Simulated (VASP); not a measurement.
# Ga2Re2Si (P1) in VASP: single point with r2SCAN

Aim: the single point of Ga2Re2Si with r2SCAN.

Program: VASP 6.6.1. These are calculated values, not measurements. Logs are shortened: lines on timing, memory, paths and dates and some standing lists are left out, and cuts for length are marked.

### 1 The cell of the first run

The typed cell holds 5 atoms: a = 3.249 Å, b = 3.252 Å, c = 8.203 Å, α = 90.07°, β = 89.92°, γ = 89.96°.

### 2 Single point, r2SCAN

POSCAR

```
Ga2Re2Si
1.0
    3.2487440000      0.0010660000      0.0022290000
    0.0010660000      3.2516650000     -0.0018900000
    0.0056210000     -0.0047670000      8.2027010000
Re Ga Si
2 2 1
Direct
    0.7040720000      0.8137660000      0.6919180000
    0.3066100000      0.2114210000      0.3109960000
    0.2623330000      0.2548400000      0.9162120000
    0.8642730000      0.7674670000      0.0876420000
    0.2773480000      0.1757900000      0.5873790000
```

INCAR.step1

```
SYSTEM = Ga2Re2Si
  PREC = Accurate
  ENCUT = 580
  ISMEAR = -1
  SIGMA = 0.0611
  LREAL = .FALSE.
  LASPH = .TRUE.
  NELM = 120
  NBANDS = 30
  GGA = PE
  ALGO = Normal
  EDIFF = 1E-5
  LWAVE = .TRUE.
  LCHARG = .FALSE.
  GGA_COMPAT = .FALSE.
```

INCAR.step2

```
SYSTEM = Ga2Re2Si
  PREC = Accurate
  ENCUT = 580
  EDIFF = 1E-6
  ISMEAR = -1
  SIGMA = 0.0611
  LREAL = .FALSE.
  LASPH = .TRUE.
  NELM = 120
  ALGO = Normal
  ISIF = 2
  LWAVE = .FALSE.
  LCHARG = .TRUE.
  METAGGA = R2SCAN
  LMIXTAU = .TRUE.
  LELF = .TRUE.
  LVHAR = .TRUE.
  NBANDS = 30
  ISTART = 1
  GGA_COMPAT = .FALSE.
```

KPOINTS

```
regular mesh
0
G
  6 6 3
  0 0 0
```

Potentials or basis: VASP PAW PBE potentials, release 64 (Re, Ga_d, Si).

Run with:

```bash
> cat potpaw_PBE.64/Re/POTCAR potpaw_PBE.64/Ga_d/POTCAR potpaw_PBE.64/Si/POTCAR > POTCAR
> cp INCAR.step1 INCAR
> mpirun -np 1 vasp_std > vasp.out
> cp INCAR.step2 INCAR
> mpirun -np 1 vasp_std > vasp.out
```

OUTCAR:

```text
SYSTEM = Ga2Re2Si
   PREC = Accurate
   ENCUT = 580
   EDIFF = 1E-6
   ISMEAR = -1
   LREAL = .FALSE.
   LASPH = .TRUE.
   NELM = 120
   ISIF = 2
   METAGGA = R2SCAN
   ISTART = 1

 ion  position               nearest neighbor table
   1  0.704  0.814  0.692-   5 2.01   5 2.36   5 2.64   3 2.74   5 2.91   3 2.96   3 2.96   3 3.16

   2  0.307  0.211  0.311-   5 2.27   4 2.74   4 2.95   4 2.95   4 3.15
   3  0.262  0.255  0.916-   4 2.48   4 2.53   5 2.71   1 2.74   4 2.88   1 2.96   1 2.96   1 3.16

   4  0.864  0.767  0.088-   3 2.48   3 2.53   2 2.74   3 2.88   2 2.95   2 2.95   2 3.15
   5  0.277  0.176  0.587-   1 2.01   2 2.27   1 2.36   1 2.64   3 2.71   1 2.91

  LATTYP: Found a triclinic cell.
 ALAT       =     3.2487449396
 B/A-ratio  =     1.4143855946
 C/A-ratio  =     3.7933606152
 COS(alpha) =     0.0005221035
 COS(beta)  =     0.5284955944
 COS(gamma) =     0.7065568645

  Lattice vectors:

 A1 = (  -3.2487440000,  -0.0010660000,  -0.0022290000)
 A2 = (  -3.2476780000,   3.2505990000,  -0.0041190000)
 A3 = (  -6.5052410000,  -6.5006950000,  -8.2033790000)

Analysis of symmetry for initial positions (statically):
=====================================================================
 Subroutine PRICEL returns:
 Original cell was already a primitive cell.

 Routine SETGRP: Setting up the symmetry group for a
 triclinic supercell.

 Subroutine GETGRP returns: Found  1 space group operations
 (whereof  1 operations were pure point group operations)
 out of a pool of  2 trial point group operations.

The static configuration has the point symmetry C_1 .

Analysis of symmetry for dynamics (positions and initial velocities):
=====================================================================
 Subroutine PRICEL returns:
 Original cell was already a primitive cell.

 Routine SETGRP: Setting up the symmetry group for a
 triclinic supercell.

 Subroutine GETGRP returns: Found  1 space group operations
 (whereof  1 operations were pure point group operations)
 out of a pool of  2 trial point group operations.

The dynamic configuration has the point symmetry C_1 .

 Subroutine INISYM returns: Found  1 space group operations
 (whereof  1 operations are pure point group operations),
 and found     1 'primitive' translations

----------------------------------------------------------------------------------------

                                     Primitive cell

  volume of cell :      86.6518

  direct lattice vectors                    reciprocal lattice vectors
     3.248744000  0.001066000  0.002229000     0.307811443 -0.000101033 -0.000210990
[... 97 lines left out ...]
   NFREE  =      0    steps in history (QN), initial steepest desc. (CG)
   ISIF   =      2    stress and relaxation
   ISYM   =      2    0-nonsym 1-usesym 2-fastsym
   POTIM  = 0.5000    time-step for ionic-motion
   TEBEG  =    0.0;   TEEND  =   0.0 temperature during run
   PSTRESS=    0.0 pullay stress
   NELECT =      44.0000    total number of electrons
   NUPDOWN=      -1.0000    fix difference up-down
   EMIN   =  10.00;   EMAX   =-10.00  energy-range for DOS
   EFERMI =   0.00;   METHOD = LEGACY
   ISMEAR =    -1;   SIGMA  =   0.06  broadening in eV -4-tet -1-fermi 0-gaus
   EFERMI_NEDOS =   21; number of points for ismear=-14 and -15
   IALGO  =     38    algorithm
   IMIX   =      4    mixing-type and parameters
     AMIX     =   0.40;   BMIX     =  1.00
     AMIX_MAG =   1.60;   BMIX_MAG =  1.00
  volume/ion in A,a.u.               =      17.33       116.95
  Fermi-wavevector in a.u.,A,eV,Ry     =   1.306070  2.468114 23.209076  1.705819
  Thomas-Fermi vector in A             =   2.436897
   LORBIT       =      0    0 simple, 1 ext, 2 COOP (PROOUT), +10 PAW based schemes
   METAGGA = R2SCAN    functional components
   LHFCALC =     F    Hartree Fock is set to
   AEXX    =    0.0000 exact exchange contribution
   IVDW    =     0    specifies the selected vdW correction
   LEPSILON=     F    determine dielectric tensor
   LRPA    =     F    only Hartree local field effects (RPA)
 non-spin polarized calculation
  energy-cutoff  :      580.00
  volume of cell :       86.65
 maximum number of plane-waves:      2767
 NGX is ok and might be reduce to    28
   NGX = 13   NGY = 13   NGZ = 33

 number of electron      44.0000000 magnetization

 Free energy of the ion-electron system (eV)
  ---------------------------------------------------
  ext. energy  EPLUGINS =         0.00000000
  ---------------------------------------------------
  free energy    TOTEN  =      -131.02586865 eV

  energy without entropy =     -130.95768217  energy(sigma->0) =     -130.99177541

 E-fermi :   6.1083     XC(G=0): -12.6799

 val. band max:        6.1062180880   @ k =  -0.3333   0.1667   0.0000
 cond. band min:       6.1102895532   @ k =   0.1667   0.3333  -0.0000
 fundamental gap:      0.0040714652
 Fermi energy:         6.1083307063

 k-point     1 :       0.0000    0.0000    0.0000
  band No.  band energies     occupation
      1      -9.5427      2.00000
      2      -9.5236      2.00000
      3      -9.4340      2.00000
      4      -9.4006      2.00000
      5      -9.2838      2.00000
      6      -9.1839      2.00000
[... 781 lines left out ...]
     29      12.0578      0.00000
     30      12.5194      0.00000

 [... further k-points ...]

------------------------ aborting loop because EDIFF is reached ----------------------------------------

  FORCE on cell =-STRESS in cart. coord.  units (eV):
  Direction    XX          YY          ZZ          XY          YZ          ZX
  --------------------------------------------------------------------------------------
  -------------------------------------------------------------------------------------
  Total        1.1372275     -1.6322411     -2.0799396     -5.7872439     -4.9004593      2.2891301
  in kB       21.0271372    -30.1798527    -38.4577199   -107.0051290    -90.6086380     42.3256155
  external PRESSURE =     -15.8701451 kB  Pullay stress =       0.0000000 kB

 VOLUME and BASIS-vectors are now :
 -----------------------------------------------------------------------------
  energy-cutoff  :      580.00
  volume of cell :       86.65
      direct lattice vectors                 reciprocal lattice vectors
     3.248744000  0.001066000  0.002229000     0.307811443 -0.000101033 -0.000210990
     0.001066000  3.251665000 -0.001890000    -0.000101033  0.307534892  0.000178793
     0.005621000 -0.004767000  8.202701000    -0.000083668  0.000070887  0.121911162

 POSITION                                       TOTAL-FORCE (eV/Angst)
 -----------------------------------------------------------------------------------
      2.29211      2.64355      5.67563         5.382473     -6.342972      5.583809
      0.99807      0.68631      2.55129         0.245799      0.187746     -2.968263
      0.85767      0.82457      7.51552         0.755953      0.005842     -1.343416
      2.80911      2.49605      0.71938        -0.775264     -0.198090      2.202654
      0.90452      0.56911      4.81838        -5.608961      6.347474     -3.474785
 -----------------------------------------------------------------------------------
    total drift:                                0.007653     -0.006411     -0.002335

  FREE ENERGIE OF THE ION-ELECTRON SYSTEM (eV)
  ---------------------------------------------------
  free  energy   TOTEN  =      -131.0258686515 eV

  energy  without entropy=     -130.9576821665  energy(sigma->0) =     -130.99177541
```

OSZICAR.step1:

```text
N       E                     dE             d eps       ncg     rms          rms(c)
DAV:   1     0.327838478794E+03    0.32784E+03   -0.21391E+04  5140   0.241E+03
DAV:   2     0.754142796395E+01   -0.32030E+03   -0.30454E+03  5848   0.815E+02
DAV:   3    -0.314666632429E+02   -0.39008E+02   -0.36800E+02  5800   0.222E+02
DAV:   4    -0.333214537326E+02   -0.18548E+01   -0.17828E+01  5948   0.368E+01
DAV:   5    -0.333744651208E+02   -0.53011E-01   -0.51893E-01  5824   0.876E+00    0.350E+01
DAV:   6    -0.345499392833E+02   -0.11755E+01   -0.37273E+01  6008   0.614E+01    0.164E+01
DAV:   7    -0.347976091378E+02   -0.24767E+00   -0.82483E+01  6200   0.104E+02    0.135E+01
DAV:   8    -0.308845774311E+02    0.39130E+01   -0.23744E+01  6608   0.486E+01    0.701E+00
DAV:   9    -0.308381852002E+02    0.46392E-01   -0.10102E+00  5504   0.944E+00    0.257E+00
DAV:  10    -0.308239300190E+02    0.14255E-01   -0.69252E-02  5664   0.472E+00    0.854E-01
DAV:  11    -0.308210088311E+02    0.29212E-02   -0.14743E-02  5608   0.333E+00    0.329E-01
DAV:  12    -0.308211400168E+02   -0.13119E-03   -0.34349E-03  5452   0.126E+00    0.118E-01
DAV:  13    -0.308212140192E+02   -0.74002E-04   -0.13339E-03  5312   0.797E-01    0.505E-02
DAV:  14    -0.308212737916E+02   -0.59772E-04   -0.73888E-04  4288   0.527E-01    0.176E-02
DAV:  15    -0.308212881242E+02   -0.14333E-04   -0.17941E-04  3820   0.184E-01    0.817E-03
DAV:  16    -0.308212906246E+02   -0.25004E-05   -0.29428E-05  3784   0.798E-02
   1 F= -.30821291E+02 E0= -.30785983E+02  d E =-.706150E-01
```

It took 10 min on 1 thread of Intel Xeon 8481C, shared host; peak memory 0.34 GiB.

What came out:

| Item | Value |
| --- | --- |
| Free energy | -131.0259 eV |
| Pressure | -1.6 GPa |
| Largest force | 10.019 eV/Å |
| Band gap on the k mesh | zero (bands 22 and 23 overlap by 0.40 eV) |

Forces on the atoms (eV/Å):
```
Re   5.382 -6.343  5.584
Re   0.246  0.188 -2.968
Ga   0.756  0.006 -1.343
Ga  -0.775 -0.198  2.203
Si  -5.609  6.347 -3.475
```

Stress tensor (GPa, compression positive):
```
  2.10 -10.70   4.23
-10.70  -3.02  -9.06
  4.23  -9.06  -3.85
```

Caveat: the stress differs along the axes, from -4 to 2 GPa; the PAW data sets were made with another functional, which shifts forces and pressure a little; spin-orbit coupling is left out, which moves the levels of the heavy elements.
